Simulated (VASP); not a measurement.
# TeW2O2 (I4/mmm) in VASP: single point with PBE

Aim: the single point of TeW2O2 with PBE.

Everything below comes from runs of VASP 6.6.1. Logs are shortened: lines on timing, memory, paths and dates and some standing lists are left out, and cuts for length are marked.

## 1. The cell of the first run

The structure is tetragonal, space group I4/mmm (No. 139). The conventional cell has a = 3.611 Å, b = 3.611 Å, c = 11.447 Å, α = 90.00°, β = 90.00°, γ = 90.00°. Within 4.1 Å of Te (site symmetry 4/mmm) lie 10 W at 3.12 to 3.94 Å and 8 O at 3.38 Å and 4 Te at 3.61 Å. W (site symmetry 4mm) has 4 O at 2.10 Å within 2.8 Å. Within 2.8 Å of O (site symmetry -4m2) lie 4 W at 2.10 Å and 4 O at 2.55 Å.

## 2. Single point, PBE

The input, INCAR:

```
SYSTEM = TeW2O2
PREC = Accurate ; ENCUT = 600
EDIFF = 1E-6 ; ISMEAR = -1
SIGMA = 0.1 ; LREAL = .FALSE.
LASPH = .TRUE. ; NELM = 120
ALGO = Normal ; ISIF = 2
LWAVE = .FALSE. ; LCHARG = .FALSE.
GGA = PE ; NBANDS = 31
GGA_COMPAT = .FALSE.
```

The input, KPOINTS:

```
regular mesh
0
G
  10 10 10
  0 0 0
```

The input, POSCAR:

```
TeW2O2
1.0
    0.0000000000      3.6108070000      0.0000000000
    3.6108070000      0.0000000000      0.0000000000
    1.8054030000      1.8054030000     -5.7233570000
Te W O
1 2 2
Direct
    0.0000000000      0.0000000000      0.0000000000
    0.3440000000      0.3440000000      0.3120000000
    0.6560000000      0.6560000000      0.6880000000
    0.2500000000      0.7500000000      0.5000000000
    0.7500000000      0.2500000000      0.5000000000
```

Potentials or basis: VASP PAW PBE potentials, release 64 (Te, W_sv, O).

Run with:

```
$ cat potpaw_PBE.64/Te/POTCAR potpaw_PBE.64/W_sv/POTCAR potpaw_PBE.64/O/POTCAR > POTCAR
$ mpirun -np 1 vasp_std > vasp.out
```

OUTCAR:

```text
SYSTEM = TeW2O2
   PREC = Accurate
   ENCUT = 600
   EDIFF = 1E-6
   ISMEAR = -1
   LREAL = .FALSE.
   LASPH = .TRUE.
   NELM = 120
   ISIF = 2
   GGA = PE

 ion  position               nearest neighbor table
   1  0.000  0.000  0.000-   2 3.12   3 3.12   3 3.12   3 3.12   2 3.12   2 3.12   3 3.12   2 3.12

   2  0.344  0.344  0.312-   4 2.10   5 2.10   4 2.10   5 2.10   1 3.12   1 3.12   1 3.12   1 3.12
                             3 3.34   3 3.34   3 3.34   3 3.34
   3  0.656  0.656  0.688-   4 2.10   5 2.10   4 2.10   5 2.10   1 3.12   1 3.12   1 3.12   1 3.12
                             2 3.34   2 3.34   2 3.34   2 3.34
   4  0.250  0.750  0.500-   2 2.10   3 2.10   2 2.10   3 2.10
   5  0.750  0.250  0.500-   2 2.10   3 2.10   2 2.10   3 2.10

  LATTYP: Found a body centered tetragonal cell.
 ALAT       =     3.6108070000
 C/A-ratio  =     3.1701262349

  Lattice vectors:

 A1 = (  -1.8054030000,   1.8054040000,   5.7233570000)
 A2 = (   1.8054040000,  -1.8054030000,   5.7233570000)
 A3 = (   1.8054030000,   1.8054030000,  -5.7233570000)

Analysis of symmetry for initial positions (statically):
=====================================================================
 Subroutine PRICEL returns:
 Original cell was already a primitive cell.

 Routine SETGRP: Setting up the symmetry group for a
 body centered tetragonal supercell.

 Subroutine GETGRP returns: Found 16 space group operations
 (whereof 16 operations were pure point group operations)
 out of a pool of 16 trial point group operations.

The static configuration has the point symmetry D_4h.

Analysis of symmetry for dynamics (positions and initial velocities):
=====================================================================
 Subroutine PRICEL returns:
 Original cell was already a primitive cell.

 Routine SETGRP: Setting up the symmetry group for a
 body centered tetragonal supercell.

 Subroutine GETGRP returns: Found 16 space group operations
 (whereof 16 operations were pure point group operations)
 out of a pool of 16 trial point group operations.

The dynamic configuration has the point symmetry D_4h.

 Subroutine INISYM returns: Found 16 space group operations
 (whereof 16 operations are pure point group operations),
 and found     1 'primitive' translations

----------------------------------------------------------------------------------------

                                     Primitive cell

  volume of cell :      74.6207

  direct lattice vectors                    reciprocal lattice vectors
     0.000000000  3.610807000  0.000000000     0.000000000  0.276946400  0.087361292
     3.610807000  0.000000000  0.000000000     0.276946400  0.000000000  0.087361292
     1.805403000  1.805403000 -5.723357000     0.000000000  0.000000000 -0.174722632

  length of vectors
     3.610807000  3.610807000  6.267038801     0.290398526  0.290398526  0.174722632

  position of ions in fractional coordinates (direct lattice)
     0.000000000  0.000000000  0.000000000
     0.344000000  0.344000000  0.312000000
     0.656000000  0.656000000  0.688000000
     0.250000000  0.750000000  0.500000000
     0.750000000  0.250000000  0.500000000

  ion indices of the primitive-cell ions
   primitive index   ion index
                 1           1
                 2           2
                 3           3
                 4           4
                 5           5

----------------------------------------------------------------------------------------

 KPOINTS: regular mesh

Automatic generation of k-mesh.
 Grid dimensions read from file:
 generate k-points for:   10   10   10

 Generating k-lattice:

  Cartesian coordinates                     Fractional coordinates (reciprocal lattice)
     0.000000000  0.027694640  0.008736129     0.100000000  0.000000000  0.000000000
     0.027694640  0.000000000  0.008736129     0.000000000  0.100000000  0.000000000
     0.000000000  0.000000000 -0.017472263     0.000000000  0.000000000  0.100000000

  Length of vectors
     0.029039853  0.029039853  0.017472263

  Shift w.r.t. Gamma in fractional coordinates (k-lattice)
     0.000000000  0.000000000  0.000000000

 Subroutine IBZKPT returns following result:
 ===========================================

 Found    102 irreducible k-points:

 Following reciprocal coordinates:
            Coordinates               Weight
  0.000000  0.000000  0.000000      1.000000
  0.100000  0.000000 -0.000000      8.000000
  0.200000  0.000000 -0.000000      8.000000
  0.300000  0.000000  0.000000      8.000000
  0.400000  0.000000  0.000000      8.000000
  0.500000  0.000000  0.000000      4.000000
[... 16 lines left out ...]
  0.300000  0.300000  0.000000      8.000000
  0.400000  0.300000  0.000000     16.000000
 [... further k-points ...]
   k-points           NKPTS =    102   k-points in BZ     NKDIM =    102   number of bands    NBANDS=     31
   number of dos      NEDOS =    301   number of ions     NIONS =      5
   total plane-waves  NPLWV =  45000
   dimension x,y,z NGX =    30 NGY =   30 NGZ =   50
   dimension x,y,z NGXF=    60 NGYF=   60 NGZF=  100
   ions per type =               1   2   2
   NGX,Y,Z   is equivalent  to a cutoff of  13.81, 13.81, 13.26 a.u.
   NGXF,Y,Z  is equivalent  to a cutoff of  27.62, 27.62, 26.53 a.u.
 SYSTEM =  TeW2O2
   PREC   = accura    normal or accurate (medium, high low for compatibility)
   ISTART =      0    job   : 0-new  1-cont  2-samecut
   ICHARG =      2    charge: 1-file 2-atom 10-const
   ISPIN  =      1    spin polarized calculation?
   LNONCOLLINEAR =      F non collinear calculations
   LSORBIT =      F    spin-orbit coupling
   LASPH  =      T    aspherical Exc in radial PAW
   ENCUT  =  600.0 eV  44.10 Ry    6.64 a.u.   7.21  7.21 12.52*2*pi/ulx,y,z
   NELM   =    120;   NELMIN=  2; NELMDL= -5     # of ELM steps
   EDIFF  = 0.1E-05   stopping-criterion for ELM
   LREAL  =      F    real-space projection
   EDIFFG = 0.1E-04   stopping-criterion for IOM
   NSW    =      0    number of steps for IOM
   IBRION =     -1    ionic relax: 0-MD 1-quasi-New 2-CG
   NFREE  =      0    steps in history (QN), initial steepest desc. (CG)
   ISIF   =      2    stress and relaxation
   ISYM   =      2    0-nonsym 1-usesym 2-fastsym
   POTIM  = 0.5000    time-step for ionic-motion
   TEBEG  =    0.0;   TEEND  =   0.0 temperature during run
   PSTRESS=    0.0 pullay stress
   NELECT =      46.0000    total number of electrons
   NUPDOWN=      -1.0000    fix difference up-down
   EMIN   =  10.00;   EMAX   =-10.00  energy-range for DOS
   EFERMI =   0.00;   METHOD = LEGACY
   ISMEAR =    -1;   SIGMA  =   0.10  broadening in eV -4-tet -1-fermi 0-gaus
   EFERMI_NEDOS =   21; number of points for ismear=-14 and -15
   IALGO  =     38    algorithm
   IMIX   =      4    mixing-type and parameters
     AMIX     =   0.40;   BMIX     =  1.00
     AMIX_MAG =   1.60;   BMIX_MAG =  1.00
  volume/ion in A,a.u.               =      14.92       100.71
  Fermi-wavevector in a.u.,A,eV,Ry     =   1.393288  2.632933 26.412339  1.941252
  Thomas-Fermi vector in A             =   2.516949
   LORBIT       =      0    0 simple, 1 ext, 2 COOP (PROOUT), +10 PAW based schemes
   GGA     = PE    functional components
   LHFCALC =     F    Hartree Fock is set to
   AEXX    =    0.0000 exact exchange contribution
   IVDW    =     0    specifies the selected vdW correction
   LEPSILON=     F    determine dielectric tensor
   LRPA    =     F    only Hartree local field effects (RPA)
 non-spin polarized calculation
  energy-cutoff  :      600.00
  volume of cell :       74.62
 maximum number of plane-waves:      2516
 NGX is ok and might be reduce to    30

 number of electron      45.9999995 magnetization

 Free energy of the ion-electron system (eV)
  ---------------------------------------------------
  ext. energy  EPLUGINS =         0.00000000
  ---------------------------------------------------
  free energy    TOTEN  =       -39.77242595 eV

  energy without entropy =      -39.57933159  energy(sigma->0) =      -39.67587877

 E-fermi :  10.1290     XC(G=0): -11.9819

 val. band max:       10.1280336080   @ k =  -0.1000   0.0000   0.2000
 cond. band min:      10.1318522875   @ k =  -0.1000  -0.2000   0.2000
 fundamental gap:      0.0038186795
 Fermi energy:        10.1290252144

 k-point     1 :       0.0000    0.0000    0.0000
  band No.  band energies     occupation
      1     -65.2891      2.00000
      2     -65.2787      2.00000
      3     -29.5546      2.00000
      4     -29.5546      2.00000
      5     -29.5513      2.00000
      6     -29.4825      2.00000
[... 23 lines left out ...]
     30      13.0926      0.00000
     31      13.0926      0.00000

 k-point     2 :       0.1000    0.0000   -0.0000
  band No.  band energies     occupation
      1     -65.2887      2.00000
      2     -65.2788      2.00000
      3     -29.5631      2.00000
      4     -29.5584      2.00000
      5     -29.5524      2.00000
      6     -29.4837      2.00000
[... 23 lines left out ...]
     30      12.8222      0.00000
     31      13.0762      0.00000

 k-point     3 :       0.2000    0.0000   -0.0000
  band No.  band energies     occupation
      1     -65.2876      2.00000
      2     -65.2792      2.00000
      3     -29.5850      2.00000
      4     -29.5787      2.00000
      5     -29.5461      2.00000
      6     -29.4876      2.00000
[... 23 lines left out ...]
     30      13.0094      0.00000
     31      13.5090      0.00000

 k-point     4 :       0.3000    0.0000    0.0000
  band No.  band energies     occupation
      1     -65.2860      2.00000
      2     -65.2799      2.00000
      3     -29.6113      2.00000
      4     -29.6056      2.00000
      5     -29.5367      2.00000
      6     -29.4940      2.00000
[... 23 lines left out ...]
     30      12.8252      0.00000
     31      14.5384      0.00000

 k-point     5 :       0.4000    0.0000    0.0000
  band No.  band energies     occupation
      1     -65.2842      2.00000
      2     -65.2810      2.00000
      3     -29.6316      2.00000
      4     -29.6283      2.00000
      5     -29.5254      2.00000
      6     -29.5029      2.00000
[... 23 lines left out ...]
     30      12.6370      0.00000
     31      13.7031      0.00000
[... 542 lines left out ...]
     30      13.0430      0.00000
     31      14.5135      0.00000

 k-point    22 :      -0.2000    0.2000    0.0000
  band No.  band energies     occupation
      1     -65.2864      2.00000
      2     -65.2794      2.00000
      3     -29.5996      2.00000
      4     -29.5973      2.00000
      5     -29.5532      2.00000
      6     -29.4971      2.00000
[... 23 lines left out ...]
     30      13.2014      0.00000
     31      14.0852      0.00000

 k-point    23 :       0.3000    0.3000    0.0000
  band No.  band energies     occupation
      1     -65.2836      2.00000
      2     -65.2804      2.00000
      3     -29.6370      2.00000
      4     -29.6354      2.00000
      5     -29.5480      2.00000
      6     -29.5084      2.00000
[... 23 lines left out ...]
     30      13.3550      0.00000
     31      14.1345      0.00000

 k-point    24 :       0.4000    0.3000    0.0000
  band No.  band energies     occupation
      1     -65.2824      2.00000
      2     -65.2809      2.00000
      3     -29.6540      2.00000
      4     -29.6518      2.00000
      5     -29.5394      2.00000
      6     -29.5153      2.00000
[... 23 lines left out ...]
     30      13.0185      0.00000
     31      14.1003      0.00000

 [... further k-points ...]

------------------------ aborting loop because EDIFF is reached ----------------------------------------

  FORCE on cell =-STRESS in cart. coord.  units (eV):
  Direction    XX          YY          ZZ          XY          YZ          ZX
  --------------------------------------------------------------------------------------
  -------------------------------------------------------------------------------------
  Total       -1.3039873     -1.3039873     -1.7626448     -0.0000000     -0.0000002     -0.0000002
  in kB      -27.9978423    -27.9978423    -37.8456537     -0.0000000     -0.0000033     -0.0000033
  external PRESSURE =     -31.2804461 kB  Pullay stress =       0.0000000 kB

 VOLUME and BASIS-vectors are now :
 -----------------------------------------------------------------------------
  energy-cutoff  :      600.00
  volume of cell :       74.62
      direct lattice vectors                 reciprocal lattice vectors
     0.000000000  3.610807000  0.000000000     0.000000000  0.276946400  0.087361292
     3.610807000  0.000000000  0.000000000     0.276946400  0.000000000  0.087361292
     1.805403000  1.805403000 -5.723357000     0.000000000  0.000000000 -0.174722632

 POSITION                                       TOTAL-FORCE (eV/Angst)
 -----------------------------------------------------------------------------------
      0.00000      0.00000      0.00000         0.000000      0.000000      0.000000
      1.80540      1.80540     -1.78569         0.000000      0.000000      2.177891
      3.61081      3.61081     -3.93767        -0.000000     -0.000000     -2.177891
      3.61081      1.80540     -2.86168         0.000000     -0.000000      0.000000
      1.80540      3.61081     -2.86168        -0.000000      0.000000      0.000000
 -----------------------------------------------------------------------------------
    total drift:                               -0.000000      0.000000      0.000000

  FREE ENERGIE OF THE ION-ELECTRON SYSTEM (eV)
  ---------------------------------------------------
  free  energy   TOTEN  =       -39.7724259495 eV

  energy  without entropy=      -39.5793315906  energy(sigma->0) =      -39.67587877
```

Wall time 5.6 min (1 thread of Intel Xeon (Emerald Rapids), shared host); peak memory 0.39 GiB.

What came out:

| Quantity | Value |
| --- | --- |
| Free energy | -39.7724 eV |
| Pressure | -3.1 GPa |
| Largest force | 2.178 eV/Å |
| Band gap on the k mesh | zero (bands 23 and 24 overlap by 0.80 eV) |

Forces in eV/Å, atoms in the order of the input:
```
Te   0.000  0.000  0.000
W    0.000  0.000  2.178
W    0.000  0.000 -2.178
O    0.000  0.000  0.000
O    0.000  0.000  0.000
```

Levels at points of the mesh, in eV from the Fermi level:
| k point | band 20 | band 21 | band 22 | band 23 | band 24 | band 25 | band 26 | band 27 |
| --- | --- | --- | --- | --- | --- | --- | --- | --- |
| (0.00, 0.00, 0.00) | -2.08 | -1.64 | -1.30 | 0.01 | 0.14 | 0.37 | 1.76 | 1.87 |
| (0.50, 0.00, 0.00) | -2.23 | -0.83 | -0.63 | -0.17 | 0.10 | 0.80 | 1.19 | 1.23 |
| (0.50, 0.50, 0.00) | -3.80 | -2.10 | -1.15 | -1.12 | -0.44 | 0.14 | 1.68 | 1.98 |
| (0.00, 0.00, 0.50) | -2.39 | -1.45 | -1.25 | -0.56 | -0.07 | 0.03 | 1.62 | 1.62 |

Caveat: the cell stands under tension; spin-orbit coupling is left out, which moves the levels of the heavy elements; forces of over 1 eV/Å act on the atoms, so gaps and moduli don't describe the material at rest.
